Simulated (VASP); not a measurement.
Here is a VASP 6.6.1 calculation.

The input INCAR:

```
  ALGO = Normal
  EDIFF = 1E-6
  ENCUT = 520
  GGA = PE
  ISIF = 2
  ISMEAR = 0
  ISPIN = 2
  LASPH = True
  LCHARG = False
  LMAXMIX = 6
  LORBIT = 11
  LREAL = False
  LWAVE = False
  MAGMOM = 6.88 -0.33 -0.33 -0.33 0
  NBANDS = 40
  NELM = 150
  PREC = Accurate
  SIGMA = 0.1
```

The input KPOINTS:

```
k-points
0
Gamma
  8 8 8
```

The input POSCAR:

```
GdTa3O
1.0
    4.8621149499      0.0000000000      0.0000000000
    0.0000000000      4.8621149499      0.0000000000
    0.0000000000      0.0000000000      4.8621149499
Gd Ta O
1 3 1
Direct
    0.5000000000      0.5000000000      0.5000000000
    0.5000000000      0.5000000000      0.0000000000
    0.0000000000      0.5000000000      0.5000000000
    0.5000000000      0.0000000000      0.5000000000
    0.0000000000      0.0000000000      0.0000000000
```

Potentials or basis: VASP PAW PBE potentials, release 64 (Gd, Ta_pv, O).

Run with:

```bash
$ cat potpaw_PBE.64/Gd/POTCAR potpaw_PBE.64/Ta_pv/POTCAR potpaw_PBE.64/O/POTCAR > POTCAR
$ mpirun -np 1 vasp_std > vasp.out
```

(1) What does it give for the pressure?

(2) What does it give for the site moments?

(3) Predict the net moment.

## Answers

(1) 0.9 GPa.

(2) Gd +6.25; Ta -0.33; O +0.31 μB.

(3) 5.37 μB per cell.

Caveat: a cell with one magnetic atom can't hold antiferromagnetic order, which such compounds often take.

Time and hardware: the PBE single point behind this (5 atoms in its input) took 24 min of wall time on one MPI rank of Intel Xeon 6975P-C (Granite Rapids). The host was shared, so the time is rough.
